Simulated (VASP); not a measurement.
# Si15GeC15 (a cell with a defect) (vacancy hop of C beside Ge) in VASP: further runs, part 2 of 2

VASP 6.6.1.

## Step 4: Single point, PBE

INCAR

```
SYSTEM = Si15GeC15
ALGO = Normal
EDIFF = 1E-6
ENCUT = 520
GGA = PE
GGA_COMPAT = .FALSE.
ISIF = 2
ISMEAR = -1
LASPH = .TRUE.
LCHARG = .FALSE.
LREAL = Auto
LWAVE = .FALSE.
NBANDS = 88
NELM = 120
PREC = Accurate
SIGMA = 0.01
```

KPOINTS

```
k-points
0
G
  1 1 1
  0 0 0
```

POSCAR

```
Si15GeC15
1.0
   -4.3797050000      4.3797050000     -4.3797050000
    4.3797050000      4.3797050000      4.3797050000
    4.3797050000     -4.3797050000     -4.3797050000
Si Ge C
15 1 15
Direct
    0.0029539661      0.0031555778      0.7391310602
   -0.0058638653      0.2509294576      0.5013648180
    0.0042631867      0.5048514683      0.2560099367
   -0.0022971867      0.7353014644      0.0009282589
    0.2507336681     -0.0056942191      0.5014007793
    0.2509560575      0.4944003078     -0.0005068835
    0.2477554995      0.7483420687      0.7438127682
    0.5046368420      0.0044407100      0.2559723771
    0.4941855673      0.2511499062     -0.0005617958
    0.5059114712      0.5060912778      0.7582655681
    0.4950688460      0.7514104260      0.5003479686
    0.7351127530     -0.0020575587      0.0009684442
    0.7481247025      0.2480055164      0.7438383407
    0.7512318752      0.4953416954      0.5004013969
    0.7485370590      0.7487982638      0.2429031179
    0.2413527852      0.2415532553      0.2405463382
    0.0001175878      0.2502663992      0.7544218161
    0.0000159828      0.4995226847      0.4998176818
   -0.0011192535      0.7527882586      0.2500370459
    0.2500352193      0.0003332416      0.7544373422
    0.2463341709      0.2465191149      0.5083420002
    0.2466072487      0.5037125788      0.2460445395
    0.2506630013      0.7532758485      0.0002479619
    0.4993327176      0.0002606340      0.4998143711
    0.5035020624      0.2468245007      0.2460263876
    0.5004065342      0.5006219597      0.0013855956
    0.5023310931      0.7495839332      0.7501202707
    0.7525825370     -0.0008587336      0.2500523437
    0.7530665878      0.2508815091      0.0002517293
    0.7493850613      0.5025468610      0.7501134209
    0.7492374486      0.7494712543      0.5038416971
```

Run with:

```sh
$ cat potpaw_PBE.64/Si/POTCAR potpaw_PBE.64/Ge_d/POTCAR potpaw_PBE.64/C/POTCAR > POTCAR
$ mpirun -np 1 vasp_gam > vasp.out
```

Wall time 2.3 min (1 thread of Intel Xeon 8259CL, shared host); peak memory 0.4 GiB.

The run converged. Its results:

```
Free energy            : -223.9367 eV
Pressure               : 1.1 GPa
Largest force          : 0.025 eV/Å
Band gap on the k mesh : 0.30 eV
```

Forces in eV/Å, atoms in the order of the input:
```
Si  -0.001  0.010  0.004
Si   0.005 -0.006  0.004
Si  -0.001  0.002  0.002
Si   0.000 -0.005  0.000
Si  -0.003 -0.002  0.000
Si   0.002  0.002  0.002
Si   0.002  0.002 -0.004
Si   0.002  0.002  0.001
Si   0.002  0.001 -0.002
Si   0.002  0.000  0.000
Si   0.007  0.004 -0.002
Si  -0.004 -0.006  0.003
Si  -0.001  0.002 -0.002
Si  -0.002  0.000 -0.001
Si  -0.001 -0.001 -0.003
Ge   0.013  0.020 -0.010
C   -0.003  0.008  0.007
C   -0.007  0.001 -0.004
C    0.000 -0.002 -0.014
C   -0.010  0.010  0.002
C   -0.008  0.005  0.009
C   -0.008 -0.013 -0.012
C   -0.011 -0.002 -0.011
C    0.005 -0.002  0.007
C    0.015 -0.011  0.007
C    0.009 -0.002 -0.007
C   -0.003 -0.003  0.007
C    0.011 -0.006 -0.002
C    0.009  0.000  0.009
C   -0.009 -0.006  0.001
C   -0.012 -0.002  0.011
```

Stress tensor (GPa, compression positive):
```
 1.62 -0.88  0.37
-0.88 -0.01  0.87
 0.37  0.87  1.64
```

Levels at points of the mesh, in eV from the valence-band top:
```csv
k point,band 63,band 64,band 65,band 66,band 67,band 68,band 69,band 70,band 71,band 72
"(0.00, 0.00, 0.00)",-2.28,-1.72,-1.69,-1.68,0.00,0.30,0.49,1.02,1.19,1.24
```

Caveat: the k points lie up to 1.01 Å⁻¹ apart.

## Step 5: Single point, PBE

INCAR

```
SYSTEM = Si15GeC15
ALGO = Normal ; EDIFF = 1E-6
ENCUT = 520 ; GGA = PE
GGA_COMPAT = .False. ; ISIF = 2
ISMEAR = -1 ; LASPH = .True.
LCHARG = .False. ; LREAL = Auto
LWAVE = .False. ; NBANDS = 88
NELM = 120 ; PREC = Accurate
SIGMA = 0.01
```

KPOINTS

```
k-points
0
Gamma
  1 1 1
  0 0 0
```

POSCAR

```
Si15GeC15
1.0
   -4.3797050000      4.3797050000     -4.3797050000
    4.3797050000      4.3797050000      4.3797050000
    4.3797050000     -4.3797050000     -4.3797050000
Si Ge C
15 1 15
Direct
   -0.0022913644     -0.0021829096      0.7418312421
   -0.0156743434      0.2466087328      0.4992264319
   -0.0016554768      0.4987687527      0.2442416784
   -0.0007031295      0.7428421549     -0.0012731451
    0.2464989080     -0.0155671444      0.4992238062
    0.2447548408      0.5010154794     -0.0000653012
    0.2543524050      0.7540681393      0.7563912410
    0.4986632661     -0.0015431405      0.2442428200
    0.5009118194      0.2448606698     -0.0000594789
    0.5142111170      0.5143178593      0.7616628289
    0.5015195087      0.7450279185      0.5007241355
    0.7427367825     -0.0005911357     -0.0012738301
    0.7539514648      0.2544565216      0.7563889577
    0.7449254002      0.5016304751      0.5007298437
    0.7558035301      0.7559151815      0.2574294387
    0.2505229233      0.2506308073      0.2593442937
    0.0023075755      0.2495714894      0.7502318079
    0.0028445980      0.5004847358      0.4999631254
   -0.0011434560      0.7525770571      0.2500142133
    0.2494614363      0.0024164870      0.7502267847
   -0.0120594880     -0.0119486358     -0.0083305839
    0.2507286450      0.5075672905      0.2542914420
    0.2494326673      0.7502934558      0.0004115574
    0.5003751394      0.0029552219      0.4999614129
    0.5074584932      0.2508353873      0.2542832223
    0.4954612240      0.4955713912     -0.0035320872
    0.4956881799      0.7455888011      0.7456703134
    0.7524691732     -0.0010292931      0.2500184373
    0.7501855719      0.2495453461      0.0004145256
    0.7454674459      0.4957887575      0.7456618654
    0.7490441708      0.7491568496      0.4988282316
```

Run with:

```sh
$ cat potpaw_PBE.64/Si/POTCAR potpaw_PBE.64/Ge_d/POTCAR potpaw_PBE.64/C/POTCAR > POTCAR
$ mpirun -np 1 vasp_gam > vasp.out
```

Run time: 2.2 min. Hardware: 1 thread of Intel Xeon 8259CL, shared host; peak memory 0.4 GiB.

The run converged. Its results:

| Quantity | Value |
| --- | --- |
| Free energy | -223.9367 eV |
| Pressure | 1.1 GPa |
| Largest force | 0.029 eV/Å |
| Band gap on the k mesh | 0.31 eV |

Forces in eV/Å, atoms in the order of the input:
```
Si   0.000  0.002  0.000
Si   0.012  0.004  0.006
Si  -0.001 -0.002  0.000
Si  -0.006 -0.005 -0.005
Si  -0.006  0.003 -0.012
Si   0.000  0.004  0.002
Si  -0.003 -0.001 -0.001
Si  -0.001 -0.002  0.001
Si  -0.002  0.004  0.002
Si  -0.007  0.002  0.008
Si  -0.004 -0.006 -0.006
Si   0.006 -0.005  0.005
Si   0.000  0.000  0.002
Si   0.006 -0.006  0.005
Si  -0.005  0.000  0.005
Ge  -0.007  0.024  0.007
C    0.001 -0.011 -0.002
C    0.000  0.001  0.003
C   -0.010 -0.008 -0.001
C    0.001 -0.012 -0.001
C    0.006  0.000 -0.006
C   -0.011 -0.011 -0.003
C    0.008  0.003  0.003
C   -0.004  0.001 -0.001
C    0.005 -0.011  0.011
C    0.014 -0.005 -0.014
C    0.020  0.020  0.001
C   -0.001 -0.009  0.009
C   -0.003  0.003 -0.007
C    0.000  0.021 -0.020
C   -0.006 -0.001  0.006
```

Stress tensor (GPa, compression positive):
```
 1.61  0.88  0.31
 0.88 -0.01 -0.88
 0.31 -0.88  1.61
```

Levels at points of the mesh, in eV from the valence-band top:
```tsv
k point	band 64	band 65	band 66	band 67	band 68	band 69	band 70	band 71
(0.00, 0.00, 0.00)	-1.72	-1.69	-1.68	0.00	0.31	0.49	1.02	1.19
```

Caveat: the k points lie up to 1.01 Å⁻¹ apart.
